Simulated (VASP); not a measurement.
# K (Fm-3m) in VASP: a series of runs, part 2 of 2

VASP 6.6.1. Earlier steps stand in the parts before.

### Step 3. Single point, r2SCAN

This run uses another cell than the first one, of 19.16 Å³/atom.

File POSCAR:

```
K
1.0
    0.0000000000      2.1239909336      2.1239909336
    2.1239909336      0.0000000000      2.1239909336
    2.1239909336      2.1239909336      0.0000000000
K
1
Direct
    0.0000000000      0.0000000000      0.0000000000
```

File INCAR.step1:

```
PREC = Accurate ; ENCUT = 550
ISMEAR = 0 ; SIGMA = 0.05
LREAL = False ; LASPH = True
NELM = 120 ; NBANDS = 10
GGA = PE ; ALGO = Normal
EDIFF = 1E-5 ; LWAVE = True
LCHARG = False ; GGA_COMPAT = False
```

File INCAR.step2:

```
PREC = Accurate ; ENCUT = 550
EDIFF = 1E-6 ; ISMEAR = 0
SIGMA = 0.05 ; LREAL = False
LASPH = True ; NELM = 120
ALGO = Normal ; ISIF = 2
LWAVE = False ; LCHARG = False
METAGGA = R2SCAN ; LMIXTAU = True
NBANDS = 10 ; ISTART = 1
GGA_COMPAT = False
```

File KPOINTS:

```
regular mesh
0
Gamma
  9 9 9
```

Potentials or basis: VASP PAW PBE potentials, release 64 (K_sv).

On the command line:

```console
> cat potpaw_PBE.64/K_sv/POTCAR > POTCAR
> cp INCAR.step1 INCAR
> mpirun -np 1 vasp_std > vasp.out
> cp INCAR.step2 INCAR
> mpirun -np 1 vasp_std > vasp.out
```

OUTCAR:

```text
PREC = Accurate
   ENCUT = 550
   EDIFF = 1E-6
   ISMEAR = 0
   LREAL = False
   LASPH = True
   NELM = 120
   ISIF = 2
   METAGGA = R2SCAN
   ISTART = 1

 ion  position               nearest neighbor table
   1  0.000  0.000  0.000-

  LATTYP: Found a face centered cubic cell.
 ALAT       =     4.2479818672

  Lattice vectors:

 A1 = (   0.0000000000,   2.1239909336,   2.1239909336)
 A2 = (   2.1239909336,   0.0000000000,   2.1239909336)
 A3 = (   2.1239909336,   2.1239909336,   0.0000000000)

Analysis of symmetry for initial positions (statically):
=====================================================================
 Subroutine PRICEL returns:
 Original cell was already a primitive cell.

 Routine SETGRP: Setting up the symmetry group for a
 face centered cubic supercell.

 Subroutine GETGRP returns: Found 48 space group operations
 (whereof 48 operations were pure point group operations)
 out of a pool of 48 trial point group operations.

The static configuration has the point symmetry O_h .

Analysis of symmetry for dynamics (positions and initial velocities):
=====================================================================
 Subroutine PRICEL returns:
 Original cell was already a primitive cell.

 Routine SETGRP: Setting up the symmetry group for a
 face centered cubic supercell.

 Subroutine GETGRP returns: Found 48 space group operations
 (whereof 48 operations were pure point group operations)
 out of a pool of 48 trial point group operations.

The dynamic configuration has the point symmetry O_h .

 Subroutine INISYM returns: Found 48 space group operations
 (whereof 48 operations are pure point group operations),
 and found     1 'primitive' translations

----------------------------------------------------------------------------------------

                                     Primitive cell

  volume of cell :      19.1641

  direct lattice vectors                    reciprocal lattice vectors
     0.000000000  2.123990934  2.123990934    -0.235405901  0.235405901  0.235405901
     2.123990934  0.000000000  2.123990934     0.235405901 -0.235405901  0.235405901
     2.123990934  2.123990934  0.000000000     0.235405901  0.235405901 -0.235405901

  length of vectors
     3.003776785  3.003776785  3.003776785     0.407734981  0.407734981  0.407734981

  position of ions in fractional coordinates (direct lattice)
     0.000000000  0.000000000  0.000000000

  ion indices of the primitive-cell ions
   primitive index   ion index
                 1           1

----------------------------------------------------------------------------------------

 KPOINTS: regular mesh

Automatic generation of k-mesh.
 Grid dimensions read from file:
 generate k-points for:    9    9    9

 Generating k-lattice:

  Cartesian coordinates                     Fractional coordinates (reciprocal lattice)
    -0.026156211  0.026156211  0.026156211     0.111111111  0.000000000  0.000000000
     0.026156211 -0.026156211  0.026156211     0.000000000  0.111111111  0.000000000
     0.026156211  0.026156211 -0.026156211     0.000000000  0.000000000  0.111111111

  Length of vectors
     0.045303887  0.045303887  0.045303887

  Shift w.r.t. Gamma in fractional coordinates (k-lattice)
     0.000000000  0.000000000  0.000000000

 Subroutine IBZKPT returns following result:
 ===========================================

 Found     35 irreducible k-points:

 Following reciprocal coordinates:
            Coordinates               Weight
  0.000000  0.000000  0.000000      1.000000
  0.111111  0.000000  0.000000      8.000000
  0.222222  0.000000  0.000000      8.000000
  0.333333  0.000000  0.000000      8.000000
  0.444444  0.000000  0.000000      8.000000
  0.111111  0.111111  0.000000      6.000000
[... 16 lines left out ...]
 -0.333333  0.333333  0.000000     12.000000
  0.444444  0.444444  0.000000      6.000000
 [... further k-points ...]
   k-points           NKPTS =     35   k-points in BZ     NKDIM =     35   number of bands    NBANDS=     10
   number of dos      NEDOS =    301   number of ions     NIONS =      1
   total plane-waves  NPLWV =  13824
   dimension x,y,z NGX =    24 NGY =   24 NGZ =   24
   dimension x,y,z NGXF=    48 NGYF=   48 NGZF=   48
   ions per type =               1
   NGX,Y,Z   is equivalent  to a cutoff of  13.28, 13.28, 13.28 a.u.
   NGXF,Y,Z  is equivalent  to a cutoff of  26.57, 26.57, 26.57 a.u.
 SYSTEM =  unknown system
   PREC   = accura    normal or accurate (medium, high low for compatibility)
   ISTART =      1    job   : 0-new  1-cont  2-samecut
   ICHARG =      0    charge: 1-file 2-atom 10-const
   ISPIN  =      1    spin polarized calculation?
   LNONCOLLINEAR =      F non collinear calculations
   LSORBIT =      F    spin-orbit coupling
   LASPH  =      T    aspherical Exc in radial PAW
   ENCUT  =  550.0 eV  40.42 Ry    6.36 a.u.   5.74  5.74  5.74*2*pi/ulx,y,z
   NELM   =    120;   NELMIN=  2; NELMDL=  0     # of ELM steps
   EDIFF  = 0.1E-05   stopping-criterion for ELM
   LREAL  =      F    real-space projection
   EDIFFG = 0.1E-04   stopping-criterion for IOM
   NSW    =      0    number of steps for IOM
   IBRION =     -1    ionic relax: 0-MD 1-quasi-New 2-CG
   NFREE  =      0    steps in history (QN), initial steepest desc. (CG)
   ISIF   =      2    stress and relaxation
   ISYM   =      2    0-nonsym 1-usesym 2-fastsym
   POTIM  = 0.5000    time-step for ionic-motion
   TEBEG  =    0.0;   TEEND  =   0.0 temperature during run
   PSTRESS=    0.0 pullay stress
   NELECT =       9.0000    total number of electrons
   NUPDOWN=      -1.0000    fix difference up-down
   EMIN   =  10.00;   EMAX   =-10.00  energy-range for DOS
   EFERMI =   0.00;   METHOD = LEGACY
   ISMEAR =     0;   SIGMA  =   0.05  broadening in eV -4-tet -1-fermi 0-gaus
   EFERMI_NEDOS =   21; number of points for ismear=-14 and -15
   IALGO  =     38    algorithm
   IMIX   =      4    mixing-type and parameters
     AMIX     =   0.40;   BMIX     =  1.00
     AMIX_MAG =   1.60;   BMIX_MAG =  1.00
  volume/ion in A,a.u.               =      19.16       129.33
  Fermi-wavevector in a.u.,A,eV,Ry     =   1.272506  2.404687 22.031510  1.619270
  Thomas-Fermi vector in A             =   2.405380
   LORBIT       =      0    0 simple, 1 ext, 2 COOP (PROOUT), +10 PAW based schemes
   METAGGA = R2SCAN    functional components
   LHFCALC =     F    Hartree Fock is set to
   AEXX    =    0.0000 exact exchange contribution
   IVDW    =     0    specifies the selected vdW correction
   LEPSILON=     F    determine dielectric tensor
   LRPA    =     F    only Hartree local field effects (RPA)
 non-spin polarized calculation
 Gauss-broadening in eV      SIGMA  =   0.05
  energy-cutoff  :      550.00
  volume of cell :       19.16
 maximum number of plane-waves:       571
   NGX = 11   NGY = 11   NGZ = 11

 number of electron       9.0000000 magnetization

 Free energy of the ion-electron system (eV)
  ---------------------------------------------------
  ext. energy  EPLUGINS =         0.00000000
  ---------------------------------------------------
  free energy    TOTEN  =        -3.10595053 eV

  energy without entropy =       -3.10325169  energy(sigma->0) =       -3.10460111

 E-fermi :   6.0706     XC(G=0): -10.7756

 val. band max:        6.0646003330   @ k =  -0.3333   0.4444   0.2222
 cond. band min:       6.1810427872   @ k =   0.4444   0.2222   0.0000
 fundamental gap:      0.1164424542
 Fermi energy:         6.0705926090

 k-point     1 :       0.0000    0.0000    0.0000
  band No.  band energies     occupation
      1     -29.2865      2.00000
      2     -10.2482      2.00000
      3     -10.2481      2.00000
      4     -10.2481      2.00000
      5       3.2263      2.00000
      6      10.5217      0.00000
      7      10.5217      0.00000
      8      10.5217      0.00000
      9      13.7934      0.00000
     10      13.7934      0.00000
[... 287 lines left out ...]
 k-point    24 :       0.4444    0.4444    0.0000
  band No.  band energies     occupation
      1     -28.3557      2.00000
      2     -12.8536      2.00000
      3     -11.1990      2.00000
      4     -11.1989      2.00000
      5       4.3734      2.00000
      6       6.2829      0.00000
      7      13.4584      0.00000
      8      16.1193      0.00000
      9      16.3509      0.00000
     10      16.3509      0.00000

 [... further k-points ...]

------------------------ aborting loop because EDIFF is reached ----------------------------------------

  FORCE on cell =-STRESS in cart. coord.  units (eV):
  Direction    XX          YY          ZZ          XY          YZ          ZX
  --------------------------------------------------------------------------------------
  -------------------------------------------------------------------------------------
  Total        4.8123782      4.8123782      4.8123782     -0.0000000      0.0000000     -0.0000000
  in kB      402.3299526    402.3299526    402.3299526     -0.0000000      0.0000000     -0.0000000
  external PRESSURE =     402.3299526 kB  Pullay stress =       0.0000000 kB

 VOLUME and BASIS-vectors are now :
 -----------------------------------------------------------------------------
  energy-cutoff  :      550.00
  volume of cell :       19.16
      direct lattice vectors                 reciprocal lattice vectors
     0.000000000  2.123990934  2.123990934    -0.235405901  0.235405901  0.235405901
     2.123990934  0.000000000  2.123990934     0.235405901 -0.235405901  0.235405901
     2.123990934  2.123990934  0.000000000     0.235405901  0.235405901 -0.235405901

 POSITION                                       TOTAL-FORCE (eV/Angst)
 -----------------------------------------------------------------------------------
      0.00000      0.00000      0.00000        -0.000000      0.000000      0.000000
 -----------------------------------------------------------------------------------
    total drift:                                0.000000      0.000000     -0.000000

  FREE ENERGIE OF THE ION-ELECTRON SYSTEM (eV)
  ---------------------------------------------------
  free  energy   TOTEN  =        -3.1059505262 eV

  energy  without entropy=       -3.1032516886  energy(sigma->0) =       -3.10460111
```

OUTCAR.step1:

```text
PREC = Accurate
   ENCUT = 550
   ISMEAR = 0
   LREAL = False
   LASPH = True
   NELM = 120
[... 526 lines left out ...]

 POSITION                                       TOTAL-FORCE (eV/Angst)
 -----------------------------------------------------------------------------------
      0.00000      0.00000      0.00000        -0.000000     -0.000000     -0.000000
 -----------------------------------------------------------------------------------
    total drift:                               -0.000000      0.000000      0.000000

  FREE ENERGIE OF THE ION-ELECTRON SYSTEM (eV)
  ---------------------------------------------------
  free  energy   TOTEN  =         1.8195171165 eV

  energy  without entropy=        1.8216654854  energy(sigma->0) =        1.82059130
```

Wall time 26 s (1 thread of Intel Xeon 8481C, shared host); peak memory 0.14 GiB.

What came out:

```yaml
Free_energy: -3.1060 eV
Pressure: 40.2 GPa
Band_gap_on_the_k_mesh: zero (an odd number of electrons rules out a gap without spin polarisation)
```

Levels at points of the mesh, in eV from the Fermi level:
| k point | band 2 | band 3 | band 4 | band 5 | band 6 | band 7 | band 8 | band 9 |
| --- | --- | --- | --- | --- | --- | --- | --- | --- |
| (0.00, 0.00, 0.00) | -16.32 | -16.32 | -16.32 | -2.84 | 4.45 | 4.45 | 4.45 | 7.72 |

Caveat: the cell stands under pressure; the PAW data sets were made with another functional, which shifts forces and pressure a little.

The gap in the log of VASP goes by the Fermi energy; the results here count the filled bands.